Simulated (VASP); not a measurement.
# Be (P4_2/mnm) in VASP: a series of runs

Runs on Be. Level: PBE. Tasks: electric field gradients.

Everything below comes from runs of VASP 6.6.1. Logs are shortened: lines on timing, memory, paths and dates and some standing lists are left out, and cuts for length are marked.

**1. The cell of the first run**

The structure is tetragonal, space group P4_2/mnm (No. 136). The conventional cell has a = 3.747 Å, b = 3.747 Å, c = 2.236 Å, α = 90.00°, β = 90.00°, γ = 90.00°. Within 2.8 Å of Be (site symmetry m2m) lie 13 Be at 2.15 to 2.70 Å.

**2. Electric field gradients, PBE (zz strain of -2 %)**

File INCAR:

```
  ALGO = Normal
  EDIFF = 1E-8
  ENCUT = 520
  GGA = PE
  GGA_COMPAT = F
  ISIF = 2
  ISMEAR = -1
  LASPH = T
  LCHARG = F
  LEFG = T
  LREAL = F
  LWAVE = F
  NBANDS = 12
  NELM = 120
  PREC = Accurate
  SIGMA = 0.05
```

File KPOINTS:

```
k-points
0
Gamma
  9 9 14
```

File POSCAR:

```
Be
1.0
    3.7468140000      0.0000000000      0.0000000000
    0.0000000000      3.7468140000      0.0000000000
    0.0000000000      0.0000000000      2.2356544000
Be
4
Direct
    0.2974080000      0.2974080000      0.0000000000
    0.7025920000      0.7025920000      0.0000000000
    0.2025920000      0.7974080000      0.5000000000
    0.7974080000      0.2025920000      0.5000000000
```

Potentials or basis: VASP PAW PBE potentials, release 64 (Be).

Command:

```sh
cat potpaw_PBE.64/Be/POTCAR > POTCAR
mpirun -np 1 vasp_std > vasp.out
```

OUTCAR:

```text
EDIFF = 1E-8
   ENCUT = 520
   GGA = PE
   ISIF = 2
   ISMEAR = -1
   LASPH = T
   LREAL = F
   NELM = 120
   PREC = Accurate

 ion  position               nearest neighbor table
   1  0.297  0.297  0.000-   2 2.15   3 2.21   4 2.21   3 2.21   4 2.21   3 2.21   3 2.21   4 2.21
                             4 2.21
   2  0.703  0.703  0.000-   1 2.15   3 2.21   4 2.21   3 2.21   4 2.21   4 2.21   4 2.21   3 2.21
                             3 2.21
   3  0.203  0.797  0.500-   4 2.15   2 2.21   1 2.21   1 2.21   2 2.21   1 2.21   1 2.21   2 2.21
                             2 2.21
   4  0.797  0.203  0.500-   3 2.15   2 2.21   1 2.21   1 2.21   2 2.21   2 2.21   2 2.21   1 2.21
                             1 2.21

  LATTYP: Found a simple tetragonal cell.
 ALAT       =     3.7468140000
 C/A-ratio  =     0.5966814472

  Lattice vectors:

 A1 = (   3.7468140000,   0.0000000000,   0.0000000000)
 A2 = (   0.0000000000,   3.7468140000,   0.0000000000)
 A3 = (   0.0000000000,   0.0000000000,   2.2356544000)

Analysis of symmetry for initial positions (statically):
=====================================================================
 Subroutine PRICEL returns:
 Original cell was already a primitive cell.

 Routine SETGRP: Setting up the symmetry group for a
 simple tetragonal supercell.

 Subroutine GETGRP returns: Found 16 space group operations
 (whereof  8 operations were pure point group operations)
 out of a pool of 16 trial point group operations.

The static configuration has the point symmetry D_2h.
 The point group associated with its full space group is D_4h.

Analysis of symmetry for dynamics (positions and initial velocities):
=====================================================================
 Subroutine PRICEL returns:
 Original cell was already a primitive cell.

 Routine SETGRP: Setting up the symmetry group for a
 simple tetragonal supercell.

 Subroutine GETGRP returns: Found 16 space group operations
 (whereof  8 operations were pure point group operations)
 out of a pool of 16 trial point group operations.

The dynamic configuration has the point symmetry D_2h.
 The point group associated with its full space group is D_4h.

 Subroutine INISYM returns: Found 16 space group operations
 (whereof  8 operations are pure point group operations),
 and found     1 'primitive' translations

----------------------------------------------------------------------------------------

                                     Primitive cell

  volume of cell :      31.3855

  direct lattice vectors                    reciprocal lattice vectors
     3.746814000  0.000000000  0.000000000     0.266893419  0.000000000  0.000000000
     0.000000000  3.746814000  0.000000000     0.000000000  0.266893419  0.000000000
     0.000000000  0.000000000  2.235654400     0.000000000  0.000000000  0.447296326

  length of vectors
     3.746814000  3.746814000  2.235654400     0.266893419  0.266893419  0.447296326

  position of ions in fractional coordinates (direct lattice)
     0.297408000  0.297408000  0.000000000
     0.702592000  0.702592000  0.000000000
     0.202592000  0.797408000  0.500000000
     0.797408000  0.202592000  0.500000000

  ion indices of the primitive-cell ions
   primitive index   ion index
                 1           1
                 2           2
                 3           3
                 4           4

----------------------------------------------------------------------------------------

 KPOINTS: k-points

Automatic generation of k-mesh.
 Grid dimensions read from file:
 generate k-points for:    9    9   14

 Generating k-lattice:

  Cartesian coordinates                     Fractional coordinates (reciprocal lattice)
     0.029654824  0.000000000  0.000000000     0.111111111  0.000000000  0.000000000
     0.000000000  0.029654824  0.000000000     0.000000000  0.111111111  0.000000000
     0.000000000  0.000000000  0.031949738     0.000000000  0.000000000  0.071428571

[... 51 lines left out ...]
   LNONCOLLINEAR =      F non collinear calculations
   LSORBIT =      F    spin-orbit coupling
   LASPH  =      T    aspherical Exc in radial PAW
   ENCUT  =  520.0 eV  38.22 Ry    6.18 a.u.   6.97  6.97  4.16*2*pi/ulx,y,z
   NELM   =    120;   NELMIN=  2; NELMDL= -5     # of ELM steps
   EDIFF  = 0.1E-07   stopping-criterion for ELM
   LREAL  =      F    real-space projection
   EDIFFG = 0.1E-06   stopping-criterion for IOM
   NSW    =      0    number of steps for IOM
   IBRION =     -1    ionic relax: 0-MD 1-quasi-New 2-CG
   NFREE  =      0    steps in history (QN), initial steepest desc. (CG)
   ISIF   =      2    stress and relaxation
   ISYM   =      2    0-nonsym 1-usesym 2-fastsym
   POTIM  = 0.5000    time-step for ionic-motion
   TEBEG  =    0.0;   TEEND  =   0.0 temperature during run
   PSTRESS=    0.0 pullay stress
   NELECT =       8.0000    total number of electrons
   NUPDOWN=      -1.0000    fix difference up-down
   EMIN   =  10.00;   EMAX   =-10.00  energy-range for DOS
   EFERMI =   0.00;   METHOD = LEGACY
   ISMEAR =    -1;   SIGMA  =   0.05  broadening in eV -4-tet -1-fermi 0-gaus
   EFERMI_NEDOS =   21; number of points for ismear=-14 and -15
   IALGO  =     38    algorithm
   IMIX   =      4    mixing-type and parameters
     AMIX     =   0.40;   BMIX     =  1.00
     AMIX_MAG =   1.60;   BMIX_MAG =  1.00
  volume/ion in A,a.u.               =       7.85        52.95
  Fermi-wavevector in a.u.,A,eV,Ry     =   1.037995  1.961526 14.659369  1.077433
  Thomas-Fermi vector in A             =   2.172458
   LORBIT       =      0    0 simple, 1 ext, 2 COOP (PROOUT), +10 PAW based schemes
   GGA     = PE    functional components
   LHFCALC =     F    Hartree Fock is set to
   AEXX    =    0.0000 exact exchange contribution
   IVDW    =     0    specifies the selected vdW correction
   LEPSILON=     F    determine dielectric tensor
   LRPA    =     F    only Hartree local field effects (RPA)
 non-spin polarized calculation
  energy-cutoff  :      520.00
  volume of cell :       31.39
 maximum number of plane-waves:       861
 NGX is ok and might be reduce to    28

 number of electron       8.0000000 magnetization

 Free energy of the ion-electron system (eV)
  ---------------------------------------------------
  ext. energy  EPLUGINS =         0.00000000
  ---------------------------------------------------
  free energy    TOTEN  =       -14.84802249 eV

  energy without entropy =      -14.84385580  energy(sigma->0) =      -14.84593915

 E-fermi :   6.9379     XC(G=0): -10.6285

 val. band max:        6.9346695702   @ k =   0.1111   0.1111   0.0714
 cond. band min:       6.9570441363   @ k =   0.1111   0.0000   0.2857
 fundamental gap:      0.0223745660
 Fermi energy:         6.9378660201

 k-point     1 :       0.0000    0.0000    0.0000
  band No.  band energies     occupation
      1      -4.3052      2.00000
      2       1.8324      2.00000
      3       2.4128      2.00000
      4       5.8120      2.00000
      5       5.8120      2.00000
      6      11.6513      0.00000
      7      11.6513      0.00000
      8      14.2512      0.00000
      9      16.9810      0.00000
     10      17.4992      0.00000
     11      23.7576      0.00000
     12      23.7576      0.00000
[... 331 lines left out ...]
 k-point    24 :       0.4444    0.1111    0.0714
  band No.  band energies     occupation
      1      -2.5444      2.00000
      2      -1.6778      2.00000
      3       3.2579      2.00000
      4       4.0998      2.00000
      5       8.9619      0.00000
      6       9.4107      0.00000
      7      14.7339      0.00000
      8      17.1478      0.00000
      9      17.8606      0.00000
     10      18.9047      0.00000
     11      21.8827      0.00000
     12      23.1664      0.00000

 [... further k-points ...]
[... 5 lines left out ...]
  --------------------------------------------------------------------------------------
  -------------------------------------------------------------------------------------
  Total        0.4221788      0.4221788      0.8353656     -0.0000000      0.0000000      0.0000000
  in kB       21.5515263     21.5515263     42.6440295     -0.0000000      0.0000000      0.0000000
  external PRESSURE =      28.5823607 kB  Pullay stress =       0.0000000 kB

 VOLUME and BASIS-vectors are now :
 -----------------------------------------------------------------------------
  energy-cutoff  :      520.00
  volume of cell :       31.39
      direct lattice vectors                 reciprocal lattice vectors
     3.746814000  0.000000000  0.000000000     0.266893419  0.000000000  0.000000000
     0.000000000  3.746814000  0.000000000     0.000000000  0.266893419  0.000000000
     0.000000000  0.000000000  2.235654400     0.000000000  0.000000000  0.447296326

 POSITION                                       TOTAL-FORCE (eV/Angst)
 -----------------------------------------------------------------------------------
      1.11433      1.11433      0.00000         0.054266      0.054266      0.000000
      2.63248      2.63248      0.00000        -0.054266     -0.054266      0.000000
      0.75907      2.98774      1.11783        -0.054266      0.054266      0.000000
      2.98774      0.75907      1.11783         0.054266     -0.054266      0.000000
 -----------------------------------------------------------------------------------
    total drift:                                0.000000      0.000000     -0.000000

  FREE ENERGIE OF THE ION-ELECTRON SYSTEM (eV)
  ---------------------------------------------------
  free  energy   TOTEN  =       -14.8480224944 eV

  energy  without entropy=      -14.8438558000  energy(sigma->0) =      -14.84593915

 Electric field gradients (V/A^2)
---------------------------------------------------------------------
 ion       V_xx      V_yy      V_zz      V_xy      V_xz      V_yz
---------------------------------------------------------------------
   1       0.395     0.395    -0.790    -1.487    -0.000     0.000
   2       0.395     0.395    -0.790    -1.487    -0.000     0.000
   3       0.395     0.395    -0.790     1.487     0.000     0.000
   4       0.395     0.395    -0.790     1.487     0.000    -0.000
---------------------------------------------------------------------

 Electric field gradients after diagonalization (V/A^2)
 (convention: |V_zz| > |V_xx| > |V_yy|)
----------------------------------------------------------------------
 ion       V_xx      V_yy      V_zz     asymmetry (V_yy - V_xx)/ V_zz
----------------------------------------------------------------------
   1      -1.092    -0.790     1.882       0.161
   2      -1.092    -0.790     1.882       0.161
   3      -1.092    -0.790     1.882       0.161
   4      -1.092    -0.790     1.882       0.161
----------------------------------------------------------------------

           NMR quadrupolar parameters

 Cq : quadrupolar parameter    Cq=e*Q*V_zz/h
 eta: asymmetry parameters     (V_yy - V_xx)/ V_zz
 Q  : nuclear electric quadrupole moment in mb (millibarn)
----------------------------------------------------------------------
 ion       Cq(MHz)       eta       Q (mb)
----------------------------------------------------------------------
   1       0.005       0.161       1.000
   2       0.005       0.161       1.000
   3       0.005       0.161       1.000
   4       0.005       0.161       1.000
----------------------------------------------------------------------
```

Wall time 45 s (1 thread of AMD EPYC 7R43 (Zen 3), shared host); peak memory 0.12 GiB.

What came out:

* Free energy: -14.8480 eV
* Pressure: 2.9 GPa
* Largest force: 0.077 eV/Å
* Band gap on the k mesh: zero (bands 4 and 5 overlap by 2.10 eV)
* Largest electric field gradient by atom: Be +1.9 V/Å²

Forces on the atoms (eV/Å):
```
Be   0.054  0.054  0.000
Be  -0.054 -0.054  0.000
Be  -0.054  0.054  0.000
Be   0.054 -0.054  0.000
```

Electric field gradients, principal values (V/Å²):
| atom | least | middle | greatest (by size) |
| --- | --- | --- | --- |
| 1 Be | -0.790 | -1.092 | 1.882 |
| 2 Be | -0.790 | -1.092 | 1.882 |
| 3 Be | -0.790 | -1.092 | 1.882 |
| 4 Be | -0.790 | -1.092 | 1.882 |

Caveat: the cell differs from its parent crystal (zz strain of -2 %); without QUAD_EFG the Cq values of the log hold for a quadrupole moment of 1 mb, not for the nuclei.

**3. Electric field gradients, PBE (zz strain of +3 %)**

File INCAR:

```
PREC = Accurate
ENCUT = 520
EDIFF = 1E-8
ISMEAR = -1
SIGMA = 0.05
LREAL = False
LASPH = True
NELM = 120
ALGO = Normal
ISIF = 2
LWAVE = False
LCHARG = False
GGA = PE
LEFG = True
NBANDS = 12
GGA_COMPAT = False
```

File KPOINTS:

```
regular mesh
0
Gamma
  9 9 14
```

POSCAR: that of step 2 with these lines changed.

```diff
@@ -4,3 +4,3 @@
     0.0000000000      3.7468140000      0.0000000000
-    0.0000000000      0.0000000000      2.2356544000
+    0.0000000000      0.0000000000      2.3497184000
 Be
```

Potentials or basis: VASP PAW PBE potentials, release 64 (Be).

Command:

```sh
cat potpaw_PBE.64/Be/POTCAR > POTCAR
mpirun -np 1 vasp_std > vasp.out
```

OUTCAR:

```text
PREC = Accurate
   ENCUT = 520
   EDIFF = 1E-8
   ISMEAR = -1
   LREAL = False
   LASPH = True
   NELM = 120
   ISIF = 2
   GGA = PE

 ion  position               nearest neighbor table
   1  0.297  0.297  0.000-   2 2.15   3 2.24   4 2.24   3 2.24   4 2.24   3 2.24   3 2.24   4 2.24
                             4 2.24
   2  0.703  0.703  0.000-   1 2.15   3 2.24   4 2.24   3 2.24   4 2.24   4 2.24   4 2.24   3 2.24
                             3 2.24
   3  0.203  0.797  0.500-   4 2.15   2 2.24   1 2.24   1 2.24   2 2.24   1 2.24   1 2.24   2 2.24
                             2 2.24
   4  0.797  0.203  0.500-   3 2.15   2 2.24   1 2.24   1 2.24   2 2.24   2 2.24   2 2.24   1 2.24
                             1 2.24

  LATTYP: Found a simple tetragonal cell.
 ALAT       =     3.7468140000
 C/A-ratio  =     0.6271243782

  Lattice vectors:

 A1 = (   3.7468140000,   0.0000000000,   0.0000000000)
 A2 = (   0.0000000000,   3.7468140000,   0.0000000000)
 A3 = (   0.0000000000,   0.0000000000,   2.3497184000)

Analysis of symmetry for initial positions (statically):
[... 569 lines left out ...]
      1.11433      1.11433      0.00000        -0.065496     -0.065496      0.000000
      2.63248      2.63248      0.00000         0.065496      0.065496      0.000000
      0.75907      2.98774      1.17486         0.065496     -0.065496      0.000000
      2.98774      0.75907      1.17486        -0.065496      0.065496      0.000000
 -----------------------------------------------------------------------------------
    total drift:                                0.000000      0.000000     -0.000000

  FREE ENERGIE OF THE ION-ELECTRON SYSTEM (eV)
  ---------------------------------------------------
  free  energy   TOTEN  =       -14.8296894116 eV

  energy  without entropy=      -14.8262738989  energy(sigma->0) =      -14.82798166

 Electric field gradients (V/A^2)
---------------------------------------------------------------------
 ion       V_xx      V_yy      V_zz      V_xy      V_xz      V_yz
---------------------------------------------------------------------
   1       0.055     0.055    -0.109    -1.494    -0.000    -0.000
   2       0.055     0.055    -0.109    -1.494    -0.000     0.000
   3       0.055     0.055    -0.109     1.494     0.000     0.000
   4       0.055     0.055    -0.109     1.494     0.000     0.000
---------------------------------------------------------------------

 Electric field gradients after diagonalization (V/A^2)
 (convention: |V_zz| > |V_xx| > |V_yy|)
----------------------------------------------------------------------
 ion       V_xx      V_yy      V_zz     asymmetry (V_yy - V_xx)/ V_zz
----------------------------------------------------------------------
   1      -1.439    -0.109     1.549       0.859
   2      -1.439    -0.109     1.549       0.859
   3      -1.439    -0.109     1.549       0.859
   4      -1.439    -0.109     1.549       0.859
----------------------------------------------------------------------

           NMR quadrupolar parameters

 Cq : quadrupolar parameter    Cq=e*Q*V_zz/h
 eta: asymmetry parameters     (V_yy - V_xx)/ V_zz
 Q  : nuclear electric quadrupole moment in mb (millibarn)
----------------------------------------------------------------------
 ion       Cq(MHz)       eta       Q (mb)
----------------------------------------------------------------------
   1       0.004       0.859       1.000
   2       0.004       0.859       1.000
   3       0.004       0.859       1.000
   4       0.004       0.859       1.000
----------------------------------------------------------------------
```

Run time: 44 s. Hardware: 1 thread of AMD EPYC 7R43 (Zen 3), shared host; peak memory 0.12 GiB.

What came out:

| Quantity | Value |
| --- | --- |
| Free energy | -14.8297 eV |
| Pressure | -3.4 GPa |
| Largest force | 0.093 eV/Å |
| Band gap on the k mesh | zero (bands 4 and 5 overlap by 1.94 eV) |
| Largest electric field gradient by atom | Be +1.5 V/Å² |

Forces on the atoms (eV/Å):
```
Be  -0.065 -0.065  0.000
Be   0.065  0.065  0.000
Be   0.065 -0.065  0.000
Be  -0.065  0.065  0.000
```

Stress tensor (GPa, compression positive):
```
-1.31  0.00  0.00
 0.00 -1.31  0.00
 0.00  0.00 -7.51
```

Electric field gradients, principal values (V/Å²):
```csv
atom,least,middle,greatest (by size)
1 Be,-0.109,-1.439,1.549
2 Be,-0.109,-1.439,1.549
3 Be,-0.109,-1.439,1.549
4 Be,-0.109,-1.439,1.549
```

Caveat: the cell differs from its parent crystal (zz strain of +3 %); the stress differs along the axes, from -8 to -1 GPa; without QUAD_EFG the Cq values of the log hold for a quadrupole moment of 1 mb, not for the nuclei.

The gap in the log of VASP goes by the Fermi energy; the results here count the filled bands.